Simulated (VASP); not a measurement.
Write the native input for VASP 6.6.1 that does the following.

```
Task                   : single point
Functional             : PBE
Potentials or basis    : VASP PAW PBE potentials, release 64 (Si)
Cutoff                 : 520 eV
k mesh                 : 6 × 6 × 2
Occupations            : gaussian, width 0.01 eV
Spin                   : no spin polarisation
Dipole correction      : no
Further INCAR settings : ALGO = Normal; EDIFF = 1e-07; NBANDS = 16
```

The structure of Si lies in POSCAR:

```
Si
1.0
    3.8321295590      0.0000000000      0.0000000000
   -1.9160647795      3.3187215487      0.0000000000
    0.0000000000      0.0000000000      6.3412168605
Si
4
Direct
    0.3333333333      0.6666666667      0.0005609409
    0.6666666667      0.3333333333      0.5005609409
    0.3333333333      0.6666666667      0.3744390591
    0.6666666667      0.3333333333      0.8744390591
```

This isn't the form of Si at room conditions, which is diamond.

These files were run (other wordings do the same):

INCAR

```
SYSTEM = Si
PREC = Accurate ; ENCUT = 520
EDIFF = 1E-7 ; ISMEAR = 0
SIGMA = 0.01 ; LREAL = .False.
LASPH = .True. ; NELM = 60
ALGO = Normal ; ISIF = 2
LWAVE = .False. ; LCHARG = .False.
GGA = PE ; NBANDS = 16
```

KPOINTS

```
Automatic mesh
0
Gamma
  6 6 2
  0 0 0
```

Potentials or basis: VASP PAW PBE potentials, release 64 (Si).

Launch:

```console
$ cat potpaw_PBE.64/Si/POTCAR > POTCAR
$ mpirun -np 1 vasp_std > vasp.out
```

Results of the run:

```json
{"Pressure": "1.3 GPa", "Largest force": "0.041 eV/Å", "Band gap on the k mesh": "0.42 eV (least direct gap 1.04 eV)"}
```

Caveat: the k points lie up to 0.50 Å⁻¹ apart.

Run time: 24 s on 1 thread of Intel(R) Xeon(R) Platinum 8259CL CPU @ 2.50GHz (Skylake/Cascade Lake), on a shared host, peak memory 0.19 GiB.
